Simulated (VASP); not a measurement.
# In3GaP4 (P-43m) in VASP: notebook, part 2 of 2

VASP 6.6.1.

## 4. Single point, r2SCAN

POSCAR reads:

```
In3GaP4
1.0
    5.7923851478      0.0000000000      0.0000000000
    0.0000000000      5.7923851478      0.0000000000
    0.0000000000      0.0000000000      5.7923851478
Ga P In
1 4 3
Direct
    0.0000000000      0.0000000000      0.0000000000
    0.2388565428      0.2388565428      0.2388565428
    0.7611434572      0.7611434572      0.2388565428
    0.7611434572      0.2388565428      0.7611434572
    0.2388565428      0.7611434572      0.7611434572
    0.5000000000      0.5000000000      0.0000000000
    0.5000000000      0.0000000000      0.5000000000
    0.0000000000      0.5000000000      0.5000000000
```

INCAR.step1 reads:

```
SYSTEM = In3GaP4
ALGO = Normal
EDIFF = 1E-4
ENCUT = 520
GGA = PE
ISMEAR = -1
LASPH = .True.
LCHARG = .False.
LREAL = .False.
LWAVE = .True.
NBANDS = 46
NELM = 100
PREC = Accurate
SIGMA = 0.02
```

INCAR.step2 reads:

```
SYSTEM = In3GaP4
ALGO = Normal
EDIFF = 1E-6
ENCUT = 520
ISIF = 2
ISMEAR = -1
ISTART = 1
LASPH = .True.
LCHARG = .True.
LELF = .True.
LMIXTAU = .True.
LREAL = .False.
LVHAR = .True.
LWAVE = .False.
METAGGA = R2SCAN
NBANDS = 46
NELM = 100
PREC = Accurate
SIGMA = 0.02
```

KPOINTS reads:

```
k-points
0
Gamma
  4 4 4
  0 0 0
```

Potentials or basis: VASP PAW PBE potentials, release 64 (Ga_d, P, In_d).

The run is started by

```
$ cat potpaw_PBE.64/Ga_d/POTCAR potpaw_PBE.64/P/POTCAR potpaw_PBE.64/In_d/POTCAR > POTCAR
$ cp INCAR.step1 INCAR
$ mpirun -np 1 vasp_std > vasp.out
$ cp INCAR.step2 INCAR
$ mpirun -np 1 vasp_std > vasp.out
```

OUTCAR:

```text
SYSTEM = In3GaP4
   EDIFF = 1E-6
   ENCUT = 520
   ISIF = 2
   ISMEAR = -1
   ISTART = 1
   LASPH = .True.
   LREAL = .False.
   METAGGA = R2SCAN
   NELM = 100
   PREC = Accurate

 ion  position               nearest neighbor table
   1  0.000  0.000  0.000-   2 2.40   3 2.40   4 2.40   5 2.40
   2  0.239  0.239  0.239-   1 2.40   6 2.55   7 2.55   8 2.55
   3  0.761  0.761  0.239-   1 2.40   6 2.55   7 2.55   8 2.55
   4  0.761  0.239  0.761-   1 2.40   6 2.55   7 2.55   8 2.55
   5  0.239  0.761  0.761-   1 2.40   6 2.55   7 2.55   8 2.55
   6  0.500  0.500  0.000-   2 2.55   3 2.55   4 2.55   5 2.55
   7  0.500  0.000  0.500-   2 2.55   3 2.55   4 2.55   5 2.55
   8  0.000  0.500  0.500-   2 2.55   3 2.55   4 2.55   5 2.55

  LATTYP: Found a simple cubic cell.
 ALAT       =     5.7923851478

  Lattice vectors:

 A1 = (   5.7923851478,   0.0000000000,   0.0000000000)
 A2 = (   0.0000000000,   5.7923851478,   0.0000000000)
 A3 = (   0.0000000000,   0.0000000000,   5.7923851478)

Analysis of symmetry for initial positions (statically):
[... 177 lines left out ...]
 k-point     1 :       0.0000    0.0000    0.0000
  band No.  band energies     occupation
      1     -10.3041      2.00000
      2     -10.3041      2.00000
      3     -10.3041      2.00000
      4     -10.1883      2.00000
      5     -10.1883      2.00000
      6     -10.0065      2.00000
[... 479 lines left out ...]
     45       9.7428      0.00000
     46      10.1587      0.00000

------------------------ aborting loop because EDIFF is reached ----------------------------------------

  FORCE on cell =-STRESS in cart. coord.  units (eV):
  Direction    XX          YY          ZZ          XY          YZ          ZX
  --------------------------------------------------------------------------------------
  -------------------------------------------------------------------------------------
  Total       -0.1075261     -0.1075261     -0.1075261      0.0000000      0.0000000     -0.0000000
  in kB       -0.8864454     -0.8864454     -0.8864454      0.0000000      0.0000000     -0.0000000
  external PRESSURE =      -0.8864454 kB  Pullay stress =       0.0000000 kB

 VOLUME and BASIS-vectors are now :
 -----------------------------------------------------------------------------
  energy-cutoff  :      520.00
  volume of cell :      194.34
      direct lattice vectors                 reciprocal lattice vectors
     5.792385148  0.000000000  0.000000000     0.172640454  0.000000000  0.000000000
     0.000000000  5.792385148  0.000000000     0.000000000  0.172640454  0.000000000
     0.000000000  0.000000000  5.792385148     0.000000000  0.000000000  0.172640454

 POSITION                                       TOTAL-FORCE (eV/Angst)
 -----------------------------------------------------------------------------------
      0.00000      0.00000      0.00000         0.000000      0.000000      0.000000
      1.38355      1.38355      1.38355         0.004190      0.004190      0.004190
      4.40884      4.40884      1.38355        -0.004190     -0.004190      0.004190
      4.40884      1.38355      4.40884        -0.004190      0.004190     -0.004190
      1.38355      4.40884      4.40884         0.004190     -0.004190     -0.004190
      2.89619      2.89619      0.00000         0.000000      0.000000      0.000000
      2.89619      0.00000      2.89619         0.000000      0.000000     -0.000000
      0.00000      2.89619      2.89619         0.000000     -0.000000     -0.000000
 -----------------------------------------------------------------------------------
    total drift:                               -0.000000     -0.000000      0.000000

  FREE ENERGIE OF THE ION-ELECTRON SYSTEM (eV)
  ---------------------------------------------------
  free  energy   TOTEN  =      -118.2015560902 eV

  energy  without entropy=     -118.2015560902  energy(sigma->0) =     -118.20155609
```

It took 9.3 min on 1 thread of Intel Xeon 8259CL, shared host; peak memory 0.41 GiB.

Results:

* Free energy: -118.2016 eV
* Pressure: -0.1 GPa
* Largest force: 0.007 eV/Å
* Band gap on the k mesh: 1.22 eV

Forces in eV/Å, atoms in the order of the input:
```
Ga   0.000  0.000  0.000
P    0.004  0.004  0.004
P   -0.004 -0.004  0.004
P   -0.004  0.004 -0.004
P    0.004 -0.004 -0.004
In   0.000  0.000  0.000
In   0.000  0.000  0.000
In   0.000  0.000  0.000
```

Caveat: the PAW data sets were made with another functional, which shifts forces and pressure a little; spin-orbit coupling is left out, which moves the levels of the heavy elements. A k mesh can miss the band edges.

## 5. Overview

| level | cell | gap on the mesh (eV) | pressure (GPa) | largest force (eV/Å) |
| --- | --- | --- | --- | --- |
| PBE | a = 5.792 Å, 8 atoms, atomic positions A | 0.78 | 1.8 | 0.02 |
| PBE | a = 5.844 Å, 8 atoms, atomic positions B | 0.62 | 0.0 | - |
| r2SCAN | a = 5.792 Å, 8 atoms, atomic positions A | 1.22 | -0.1 | 0.01 |

Alike in all rows: task single point; potentials or basis VASP PAW PBE potentials, release 64 (Ga_d, P, In_d); no spin polarisation; k mesh 4 × 4 × 4; cutoff (eV) 520; smearing fermi-dirac 0.02 eV.

Caveats: spin-orbit coupling is left out, which moves the levels of the heavy elements; semilocal functionals underestimate gaps, and a narrow one can read as zero (at least some runs); the PAW data sets were made with another functional, which shifts forces and pressure a little (at least some runs).

Total energies depend on the potentials used, so only differences within one code and one set of settings carry meaning.
